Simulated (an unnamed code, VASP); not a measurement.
# One calculation of TaInS3, two programs

The input INCAR:

```
SYSTEM = TaInS3
PREC = Accurate
ENCUT = 600
EDIFF = 1E-6
ISMEAR = 0
SIGMA = 0.1
LREAL = .False.
LASPH = .True.
NELM = 80
ALGO = Fast
ISIF = 3
LWAVE = .False.
LCHARG = .False.
GGA = PE
IBRION = 2
NSW = 100
EDIFFG = -0.01
KPAR = 4
```

KPOINTS

```
Automatic mesh
0
Gamma
  8 8 8
  0 0 0
```

File POSCAR:

```
TaInS3
1.0
   -3.3191495938      3.3191495938      4.9397439207
    3.3191495938     -3.3191495938      4.9397439207
    3.3191495938      3.3191495938     -4.9397439207
Ta In S
2 2 6
Direct
    0.5000000000      0.5000000000      0.0000000000
    0.0000000000      0.0000000000      0.0000000000
    0.7500000000      0.2500000000      0.5000000000
    0.2500000000      0.7500000000      0.5000000000
    0.3178031042      0.8178031042      0.1356062084
    0.8178031042      0.6821968958      0.5000000000
    0.7500000000      0.7500000000      0.0000000000
    0.6821968958      0.1821968958      0.8643937916
    0.1821968958      0.3178031042      0.5000000000
    0.2500000000      0.2500000000      0.0000000000
```

Input for the unnamed code:

```yaml
crystal:
  lattice:
    - [-3.3191495938, 3.3191495938, 4.9397439207]
    - [3.3191495938, -3.3191495938, 4.9397439207]
    - [3.3191495938, 3.3191495938, -4.9397439207]
  atoms:
    - { symbol: Ta, position: [0.5, 0.5, 0.0] }
    - { symbol: Ta, position: [0.0, 0.0, 0.0] }
    - { symbol: In, position: [0.75, 0.25, 0.5] }
    - { symbol: In, position: [0.25, 0.75, 0.5] }
    - { symbol: S, position: [0.3178031042, 0.8178031042, 0.1356062084] }
    - { symbol: S, position: [0.8178031042, 0.6821968958, 0.5] }
    - { symbol: S, position: [0.75, 0.75, 0.0] }
    - { symbol: S, position: [0.6821968958, 0.1821968958, 0.8643937916] }
    - { symbol: S, position: [0.1821968958, 0.3178031042, 0.5] }
    - { symbol: S, position: [0.25, 0.25, 0.0] }
basis:
  ecutwfc: 420
kpoints:
  mp_grid: { grid: [8, 8, 8] }
hamiltonian:
  xc: pbe
scf:
  occupations: { method: gaussian, width: 0.1 }
output:
  forces: true
  stress: true
  eigenvalues: true
  write_density: true
  write_potential: true
  elf: true
  volumetric_format: npy
relax:
  adjacent_minimum: "off"
  f_tol: 0.01
  max_steps: 80
  cell: { stress_tol: 0.05 }
```

Alike in both runs: task relaxation of cell and atoms; functional PBE; k mesh 8 × 8 × 8; occupations gaussian, width 0.1 eV; no spin polarisation.

|  | VASP | unnamed code |
| --- | --- | --- |
| version | VASP 6.6.1 | unnamed code |
| potentials or method | VASP PAW PBE potentials, release 64 (Ta_pv, In_d, S) | scalar-relativistic, plane waves, PAW |
| plane-wave cutoff (eV) | 600 | 420 |
| valence electrons in the cell | 84 | 88 |

```tsv
	VASP	unnamed code	unnamed code less VASP
gap on the k mesh at the Fermi level, each at its own relaxed structure (eV)	none	none	-
relaxed volume (Å³/atom)	21.77	21.75	-0.024
relaxed length of the cell vector where the two differ most in proportion (Å)	6.811	6.810	-0.0006
```

A gap of «none» marks a metal or a gap that the smearing closes. VASP's potentials hold 84 valence electrons a cell and the unnamed code's 88, so a difference there can come from the potentials and not from the codes.

Neither program's run includes spin-orbit coupling.

Cost of the runs:

|  | unnamed code | VASP |
| --- | --- | --- |
| wall time | 8.6 min | not given |
| run on | 1 thread | 4 cores (one MPI rank each) |
| processor | Intel Xeon at 2.5 GHz (Skylake/Cascade Lake) | virtual AMD Turin |
| launch command | `dft run input.yaml --threads 1 --pin off --max-ram 2560MiB --backend cpu --events-out ev --progress --plain --runs-dir out` | `mpirun -np 4 vasp_std > vasp.out` |

Each run was timed once on a shared host, so it is rough. The unnamed code's time covers its whole relaxation, of 5 steps. The unnamed code was a development build.
